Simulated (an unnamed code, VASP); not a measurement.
# Si2W: VASP beside the unnamed code

INCAR

```
SYSTEM = Si2W
PREC = Accurate
ENCUT = 520
EDIFF = 1E-6
ISMEAR = 0
SIGMA = 0.15
LREAL = .FALSE.
LASPH = .TRUE.
NELM = 80
ALGO = Normal
ISIF = 2
LWAVE = .FALSE.
LCHARG = .TRUE.
GGA = PE
LELF = .TRUE.
LVHAR = .TRUE.
NBANDS = 18
```

Contents of KPOINTS:

```
regular mesh
0
G
  20 20 20
  0 0 0
```

The input POSCAR:

```
Si2W
1.0
   -1.6387151229      1.6387151229      3.8154114946
    1.6387151229     -1.6387151229      3.8154114946
    1.6387151229      1.6387151229     -3.8154114946
Si W
2 1
Direct
    0.3345744057      0.3345744057      0.0000000000
    0.6654255943      0.6654255943      0.0000000000
    0.0000000000      0.0000000000      0.0000000000
```

Input for the unnamed code:

```yaml
crystal:
  lattice:
    - [-1.6387151229, 1.6387151229, 3.8154114946]
    - [1.6387151229, -1.6387151229, 3.8154114946]
    - [1.6387151229, 1.6387151229, -3.8154114946]
  atoms:
    - { symbol: Si, position: [0.3345744057, 0.3345744057, 0.0] }
    - { symbol: Si, position: [0.6654255943, 0.6654255943, 0.0] }
    - { symbol: W, position: [0.0, 0.0, 0.0] }
basis:
  ecutwfc: 420
kpoints:
  mp_grid: { grid: [20, 20, 20] }
hamiltonian:
  xc: pbe
scf:
  occupations: { method: gaussian, width: 0.15 }
output:
  forces: true
  stress: true
  eigenvalues: true
```

Change from the starting cell: strain +0.015 along x and y, -0.030 along z, atoms carried along.

Alike in both runs: task single point; functional PBE; k mesh 20 × 20 × 20; occupations gaussian, width 0.15 eV; no spin polarisation.

|  | VASP | unnamed code |
| --- | --- | --- |
| version | VASP 6.6.1 | unnamed code |
| potentials or method | VASP PAW PBE potentials, release 64 (Si, W_sv) | scalar-relativistic, plane waves, PAW |
| plane-wave cutoff (eV) | 520 | 420 |
| valence electrons in the cell | 22 | 22 |

The unnamed code gave:

- gap on the k mesh at the Fermi level (eV): none
- pressure (GPa): 1.6
- traceless stress, the component that is largest in VASP (GPa): 13.31

Problem. Estimate VASP's values.

Solution. gap on the k mesh at the Fermi level (eV): none; pressure (GPa): 1.7; traceless stress, the component that is largest in VASP (GPa): 13.25.

A gap of «none» marks a metal or a gap that the smearing closes. The functional is the same, so the differences come from potentials, cutoffs and numerics.

Neither program's run includes spin-orbit coupling.

Cost of the runs:

- unnamed code: 30 s of wall time on 2 threads of an Intel Xeon at 2.5 GHz (Skylake/Cascade Lake), started by `dft run input.yaml --threads 2 --pin off --max-ram 5120MiB --backend cpu --events-out ev --progress --plain --runs-dir out`.

Each run was timed once on a shared host, so it is rough. A run may also have computed things that aren't shown. The unnamed code was a development build. These times show the scale of the cost.
